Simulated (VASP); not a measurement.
A run of VASP 6.6.1 is set up as follows.

File INCAR:

```
PREC = Accurate ; ENCUT = 500
EDIFF = 1E-6 ; ISMEAR = 1
SIGMA = 0.1 ; LREAL = False
LASPH = True ; NELM = 200
ALGO = Normal ; ISIF = 2
LWAVE = False ; LCHARG = True
ISPIN = 2 ; MAGMOM = 0 0 0 0
LORBIT = 11 ; LMAXMIX = 4
LELF = True ; LVHAR = True
NBANDS = 36 ; GGA_COMPAT = False
```

The input KPOINTS:

```
regular mesh
0
Gamma
  6 6 6
```

POSCAR

```
TaTi3
1.0
    0.0000000000      3.2665280000      3.2665280000
    3.2665280000      0.0000000000      3.2665280000
    3.2665280000      3.2665280000      0.0000000000
Ti Ta
3 1
Direct
    0.2500000000      0.2500000000      0.2500000000
    0.7500000000      0.7500000000      0.7500000000
    0.5000000000      0.5000000000      0.5000000000
    0.0000000000      0.0000000000      0.0000000000
```

Potentials or basis: VASP PAW LDA potentials, release 64 (Ti_sv, Ta_pv).

Run with:

```bash
$ cat potpaw_LDA.64/Ti_sv/POTCAR potpaw_LDA.64/Ta_pv/POTCAR > POTCAR
$ mpirun -np 1 vasp_std > vasp.out
```

(1) Estimate the net moment.

(2) What does it give for the pressure?

Answers

(1) 0.00 μB per cell.

(2) -9.6 GPa.

Caveat: the cell stands under tension; no moment was typed at the start, so none could form.

Run time: the LDA single point behind this (4 atoms in its input) took 2.1 min on one MPI rank of Intel Xeon 8481C. The host was shared with other jobs, which can slow a run.
